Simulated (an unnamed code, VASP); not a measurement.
# Two plane-wave programs on Ta2N

```
Ta N
1.0
     5.31407    0.00000    0.00000
    -2.65704    4.60212    0.00000
     0.00000    0.00000    4.95565
Ta N
6 3
Direct
  0.64355 0.64355 0.75285
  0.00000 0.35645 0.75285
  0.35645 0.00000 0.75285
  0.35645 0.35645 0.24715
  0.00000 0.64355 0.24715
  0.64355 0.00000 0.24715
  0.66667 0.33333 0.50000
  0.33333 0.66667 0.50000
  0.00000 0.00000 0.00000
```

Alike in both runs: task single point; functional PBE; k mesh 9 × 9 × 8; occupations gaussian, width 0.15 eV; no spin polarisation.

|  | VASP | unnamed code |
| --- | --- | --- |
| version | VASP 6.6.1 | unnamed code |
| potentials or method | VASP PAW PBE potentials, release 64 (Ta_pv, N) | scalar-relativistic, plane waves, PAW |
| plane-wave cutoff (eV) | 520 | 520 |
| valence electrons in the cell | 81 | 93 |

The unnamed code gave:

```
gap on the k mesh at the Fermi level (eV)                     : none
pressure (GPa)                                                : 3.7
traceless stress, the component that is largest in VASP (GPa) : 0.79
rms of the force components (eV/Å)                            : 1.419
```

Task: What did VASP give for the same quantities?

Result: gap on the k mesh at the Fermi level (eV): none; pressure (GPa): 4.2; traceless stress, the component that is largest in VASP (GPa): 0.76; rms of the force components (eV/Å): 1.423.

Atom by atom the forces differ by 0.013 eV/Å (rms over components). A gap of «none» marks a metal or a gap that the smearing closes. VASP's potentials hold 81 valence electrons a cell and the unnamed code's 93, so a difference there can come from the potentials and not from the codes.

Neither program's run includes spin-orbit coupling.

Cost of the runs:

- unnamed code: 8.4 s of wall time on 4 threads of an AMD EPYC 7B13 (Zen 3), started by `dft run input.yaml --threads 4 --pin off --max-ram 8192MiB --backend cpu --events-out ev --progress --plain --runs-dir out`.

Each run was timed once on a host shared with other jobs, which can slow it. A run may also have computed things that aren't shown. The unnamed code was a development build. These times show the scale of the cost.
